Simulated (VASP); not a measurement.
A run of VASP 6.6.1 is set up as follows.

File INCAR:

```
SYSTEM = Ti7SiO15
PREC     = Accurate       ! precision mode
ENCUT    = 1000           ! plane-wave cutoff, eV
EDIFF    = 1E-6           ! SCF threshold, eV
ISMEAR   = -1             ! smearing method
SIGMA    = 0.01           ! smearing width, eV
LREAL    = Auto         
LASPH    = .True.         ! aspherical terms in the spheres
NELM     = 120            ! most SCF steps
ALGO     = Normal         ! electronic algorithm
ISIF     = 2              ! what is computed and relaxed
LWAVE    = .False.        ! write WAVECAR
LCHARG   = .False.        ! write CHGCAR
GGA      = PE             ! functional
NBANDS   = 106            ! bands
GGA_COMPAT= .False.
```

File KPOINTS:

```
Automatic mesh
0
Gamma
  1 1 1
  0 0 0
```

POSCAR

```
Ti7SiO15
1.0
    4.6435389800      4.6435389800      0.0000000000
   -4.6435389800      4.6435389800      0.0000000000
    0.0000000000      0.0000000000      5.9273749100
Ti Si O
7 1 15
Direct
   -0.0003042557      0.5096154378      0.0447753305
    0.5020867017     -0.0089690081      0.0180365285
    0.0000524180      0.0050882297      0.2888391229
    0.0113063698      0.5085473471      0.5420068201
    0.4953952009     -0.0411524155      0.5222900666
   -0.0021312106      0.0124832502      0.7889755318
    0.5088545642      0.4468030479      0.7461449684
    0.5108148983      0.4971162166      0.2528752951
    0.2011647119      0.5100133221      0.2493107784
    0.7036607256     -0.0065965499      0.2242605495
   -0.0008491679      0.2138648701     -0.0111271590
   -0.0034790271      0.8042913528     -0.0201182903
    0.4991611089      0.3167472812      0.0252371921
    0.2962311883     -0.0085934841      0.2238755336
    0.7865818685      0.5098632750      0.2412080276
    0.2104872835      0.5122593858      0.7493422283
    0.6953473291      0.0061159304      0.7328596522
    0.0021058232      0.2116010351      0.4868799856
    0.5019882269      0.6890083412      0.4605574145
   -0.0004141806      0.8033739268      0.4892903290
    0.4991010239      0.3122176039      0.4690463620
    0.2992262338      0.0020367391      0.7336634327
    0.7924218809      0.5060034691      0.7367527392
```

Potentials or basis: VASP PAW PBE potentials, release 64 (Ti_sv, Si, O_h).

Command:

```bash
$ cat potpaw_PBE.64/Ti_sv/POTCAR potpaw_PBE.64/Si/POTCAR potpaw_PBE.64/O_h/POTCAR > POTCAR
$ mpirun -np 1 vasp_gam > vasp.out
```

Q: What does it give for the largest force?

A: 0.096 eV/Å.

Q: What does it give for the pressure?

A: 1.3 GPa.

Forces on the atoms (eV/Å):
```
Ti  -0.023 -0.012 -0.048
Ti   0.002 -0.042 -0.085
Ti  -0.011  0.019 -0.076
Ti  -0.019 -0.021 -0.078
Ti  -0.040  0.030 -0.055
Ti   0.012 -0.011 -0.094
Ti  -0.037  0.030 -0.012
Si  -0.006  0.006  0.010
O    0.039  0.042  0.038
O    0.026  0.027  0.047
O   -0.020  0.022  0.051
O    0.022 -0.023  0.046
O    0.017 -0.022  0.046
O   -0.017 -0.018  0.033
O   -0.016 -0.011  0.030
O    0.014  0.029  0.055
O    0.019  0.029  0.024
O   -0.014  0.015  0.032
O    0.036 -0.037 -0.009
O    0.011 -0.012  0.037
O    0.029 -0.034 -0.055
O   -0.024 -0.017  0.030
O   -0.001  0.012  0.031
```

Caveat: the k points lie up to 1.06 Å⁻¹ apart, too coarse for converged energies, forces and pressures.

Run time: the PBE single point behind this (23 atoms in its input) took 3.7 min of wall time on one MPI rank of Intel Xeon Platinum 8259CL (Skylake/Cascade Lake). The host was shared with other jobs.
